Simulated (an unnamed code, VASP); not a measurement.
## W18S35O: VASP beside the unnamed code

```
W O S
1.0
     9.54000    0.00000    0.00000
    -4.77000    8.26188    0.00000
     0.00000    0.00000   12.50000
W O S
18 1 35
Cartesian
  0.0000 1.8360 3.1250
  -1.5900 4.5899 3.1250
  -3.1800 7.3439 3.1250
  3.1800 1.8360 3.1250
  1.5900 4.5899 3.1250
  0.0000 7.3439 3.1250
  6.3600 1.8360 3.1250
  4.7700 4.5899 3.1250
  3.1800 7.3439 3.1250
  1.5900 0.9180 9.3750
  0.0000 3.6719 9.3750
  -1.5900 6.4259 9.3750
  4.7700 0.9180 9.3750
  3.1800 3.6719 9.3750
  1.5900 6.4259 9.3750
  7.9500 0.9180 9.3750
  6.3600 3.6719 9.3750
  4.7700 6.4259 9.3750
  0.0000 1.8360 7.8125
  -1.5900 4.5899 7.8125
  -3.1800 7.3439 7.8125
  3.1800 1.8360 7.8125
  1.5900 4.5899 7.8125
  0.0000 7.3439 7.8125
  6.3600 1.8360 7.8125
  4.7700 4.5899 7.8125
  3.1800 7.3439 7.8125
  1.5900 0.9180 1.5625
  0.0000 3.6719 1.5625
  -1.5900 6.4259 1.5625
  4.7700 0.9180 1.5625
  3.1800 3.6719 1.5625
  1.5900 6.4259 1.5625
  7.9500 0.9180 1.5625
  6.3600 3.6719 1.5625
  4.7700 6.4259 1.5625
  0.0000 1.8360 10.9375
  -1.5900 4.5899 10.9375
  -3.1800 7.3439 10.9375
  3.1800 1.8360 10.9375
  1.5900 4.5899 10.9375
  0.0000 7.3439 10.9375
  6.3600 1.8360 10.9375
  4.7700 4.5899 10.9375
  3.1800 7.3439 10.9375
  1.5900 0.9180 4.6875
  0.0000 3.6719 4.6875
  -1.5900 6.4259 4.6875
  4.7700 0.9180 4.6875
  3.1800 3.6719 4.6875
  1.5900 6.4259 4.6875
  7.9500 0.9180 4.6875
  6.3600 3.6719 4.6875
  4.7700 6.4259 4.6875
```

Alike in both runs: task electric field gradients; functional PBE; k mesh 3 × 3 × 2; occupations fermi-dirac, width 0.01 eV; no spin polarisation.

```csv
,VASP,unnamed code
version,VASP 6.6.1,unnamed code
potentials or method,"VASP PAW PBE potentials, release 64 (W_sv, O, S)","plane-wave PAW, scalar-relativistic"
plane-wave cutoff (eV),520,420
valence electrons in the cell,468,468
```

```tsv
	VASP	unnamed code	unnamed code less VASP
gap on the k mesh at the Fermi level (eV)	1.12	1.10	-0.013
pressure (GPa)	0.9	0.9	+0.03
traceless stress, the component that is largest in VASP (GPa)	1.07	1.06	-0.011
rms of the force components (eV/Å)	0.448	0.453	+0.0052
size of Vzz on the site where it differs most (V/Å²)	176.2	201.3	+25.11
```

Atom by atom the forces differ by 0.006 eV/Å (rms over components).

Neither program's run includes spin-orbit coupling.

Time and hardware:

- unnamed code: 96 s of wall time on 4 threads of an Arm Neoverse V1, started by `dft run input.yaml --threads 4 --pin off --max-ram 8192MiB --backend cpu --events-out ev --progress --plain --runs-dir out`.

Each run was timed once on a host shared with other jobs, which can slow it. A run may also have computed things that aren't shown. The unnamed code was a development build. These times show the scale of the cost.
